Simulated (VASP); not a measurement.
Crystal: CsAs3.

```xyz
4
Lattice="-1.9306 2.6966 5.4592 1.9306 -2.6966 5.4592 1.9306 2.6966 -5.4592" Properties=species:S:1:pos:R:3 pbc="T T T"
Cs    0.0000    2.6966    0.0000
As    0.0000    0.0000    8.2607
As    0.0000    0.0000    2.6576
As    1.9306    0.0000    0.0000
```

The cell was generated, and may not be a known phase.

| Property | Result |
| --- | --- |
| Program | VASP 6.6.1 |
| Task | relaxation of cell and atoms |
| Functional | PBE |
| Potentials or basis | VASP PAW PBE potentials, release 64 (Cs_sv, As) |
| Cutoff | 600 eV |
| k mesh | 6 × 6 × 6 |
| Occupations | gaussian, width 0.1 eV |
| Spin | no spin polarisation |

At the start: pressure -2.0 GPa; volume 28.42 Å³/atom.

Q: How do energy, volume and symmetry change on relaxing?

A: Over 17 steps the energy falls by 521.3 meV/atom and the volume is 30.51 Å³/atom (+7.4 %); space group Immm (No. 71, to 0.1 Å) before and after.

The path:
```csv
step,energy change (eV),largest force (eV/Å),pressure (GPa),volume (Å³)
1,0.0000,1.3789,-2.03,113.69
2,-0.2920,1.3959,-0.54,107.82
3,-0.5996,1.1603,6.99,93.10
4,-0.7058,1.0882,7.22,93.06
5,-0.9361,0.4774,8.88,92.84
6,-0.4153,1.9998,16.98,91.96
7,-0.9536,0.1875,9.69,92.73
8,-1.3211,0.0758,6.62,97.93
9,-1.8787,0.2106,1.18,114.38
10,-1.9431,0.2933,0.02,121.60
11,-1.9502,0.3283,-0.40,125.35
12,-2.0210,0.2234,-0.44,124.57
13,-2.0794,0.0065,-0.40,123.38
14,-2.0834,0.1153,-0.29,122.80
15,-2.0841,0.0792,-0.33,122.97
16,-2.0840,0.0902,-0.32,122.92
17,-2.0852,0.0201,0.02,122.05
```

Final structure:
```yaml
crystal:
  lattice:
    - [-1.74985, 3.36609, 5.18043]
    - [1.74985, -3.36609, 5.18043]
    - [1.74985, 3.36609, -5.18043]
  atoms:
    - { symbol: Cs, position: [0.50000, 0.00000, 0.50000] }
    - { symbol: As, position: [0.82187, 0.82187, 0.00000] }
    - { symbol: As, position: [0.17813, 0.17813, 0.00000] }
    - { symbol: As, position: [0.00000, 0.50000, 0.50000] }
```

Timing: the PBE cell relaxation behind this (4 atoms in its input) took 41 min (wall time) on one MPI rank of Intel Xeon Platinum 8488C (Sapphire Rapids). Command: `mpirun -np 1 vasp_std > vasp.out`. The host was shared with other jobs, which can slow a run.
